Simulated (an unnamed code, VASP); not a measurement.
**P: VASP beside the unnamed code**

```xyz
6
Lattice="3.2022 0.0000 0.0000 0.0000 3.2022 0.0000 0.0000 0.0000 14.9863" Properties=species:S:1:pos:R:3 pbc="T T T"
P     0.0000    1.6011    5.2362
P     1.6011    0.0000    2.2570
P     0.0000    1.6011    9.7501
P     1.6011    0.0000   12.7294
P     0.0000    0.0000   11.2397
P     0.0000    0.0000    3.7466
```

Alike in both runs: functional PBE; k mesh 12 × 12 × 4; occupations gaussian, width 0.1 eV; no spin polarisation.

The unnamed code relaxed the structure, and its values are those at the end. VASP's run is a single point on that final structure, the one shown.

|  | VASP | unnamed code |
| --- | --- | --- |
| version | VASP 6.6.1 | unnamed code |
| potentials or method | VASP PAW PBE potentials, release 64 (P) | scalar-relativistic, plane waves, PAW |
| plane-wave cutoff (eV) | 520 | 420 |
| valence electrons in the cell | 30 | 30 |

|  | VASP | unnamed code | unnamed code less VASP |
| --- | --- | --- | --- |
| gap on the k mesh at the Fermi level (eV) | none | none | - |
| pressure (GPa) | -0.2 | 0.0 | +0.26 |
| rms of the force components (eV/Å) | 0.028 | 0.002 | -0.0264 |

A gap of «none» marks a metal or a gap that the smearing closes.

Cost of the runs:

- unnamed code: 169 s of wall time on 1 thread of an Arm Neoverse V1, started by `dft run input.yaml --threads 1 --pin off --max-ram 2560MiB --backend cpu --events-out ev --progress --plain --runs-dir out`.

Each run was timed once on a host shared with other jobs, which can slow it. The unnamed code's time covers its whole relaxation, of 9 steps. The unnamed code was a development build.
